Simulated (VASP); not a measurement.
Write the native input for VASP 6.6.1 that does the following.

```
Task                   : single point
Functional             : PBEsol
Potentials or basis    : VASP PAW PBE potentials, release 64 (Sr_sv, Pb_d, Se)
Cutoff                 : 520 eV
k mesh                 : 4 × 4 × 2
Occupations            : fermi-dirac, width 0.05 eV
Spin                   : no spin polarisation
Dipole correction      : no
Further INCAR settings : ALGO = Normal; EDIFF = 1e-07; NBANDS = 35
```

The structure of Sr2PbSe3 lies in POSCAR:

```
Sr2PbSe3
1.0
    4.3325677279      0.0305809444     -0.5064379009
    0.0281459226      4.3330845209      0.5000783667
   -1.0753543625      1.0877100371      9.6431500554
Sr Pb Se
2 1 3
Direct
    0.1756507944      0.5034090892      0.6691288771
    0.5053888930      0.1736220287      0.3295703015
   -0.1605729287     -0.1613752935     -0.0006486795
    0.3414719792      0.3382580703     -0.0006511618
    0.0067169437      0.6722381264      0.3323800365
    0.6742271577      0.0047880894      0.6663053327
```

These files were run (other wordings do the same):

INCAR

```
SYSTEM = Sr2PbSe3
PREC = Accurate
ENCUT = 520
EDIFF = 1E-7
ISMEAR = -1
SIGMA = 0.05
LREAL = .FALSE.
LASPH = .TRUE.
NELM = 80
ALGO = Normal
ISIF = 2
LWAVE = .FALSE.
LCHARG = .TRUE.
GGA = PS
LELF = .TRUE.
LVHAR = .TRUE.
NBANDS = 35
```

KPOINTS

```
regular mesh
0
G
  4 4 2
  0 0 0
```

Potentials or basis: VASP PAW PBE potentials, release 64 (Sr_sv, Pb_d, Se).

Run with:

```sh
$ cat potpaw_PBE.64/Sr_sv/POTCAR potpaw_PBE.64/Pb_d/POTCAR potpaw_PBE.64/Se/POTCAR > POTCAR
$ mpirun -np 1 vasp_std > vasp.out
```

Results of the run:

The pressure is 0.2 GPa. The largest force is 0.010 eV/Å and the band gap on the k mesh is 1.18 eV.

Caveat: the PAW data sets were made with another functional, which shifts forces and pressure a little; spin-orbit coupling is left out, which moves the levels of the heavy elements.

Wall time 68 s on 1 thread of Intel(R) Xeon(R) 6975P-C (Granite Rapids), with other jobs on the host, peak memory 0.34 GiB.
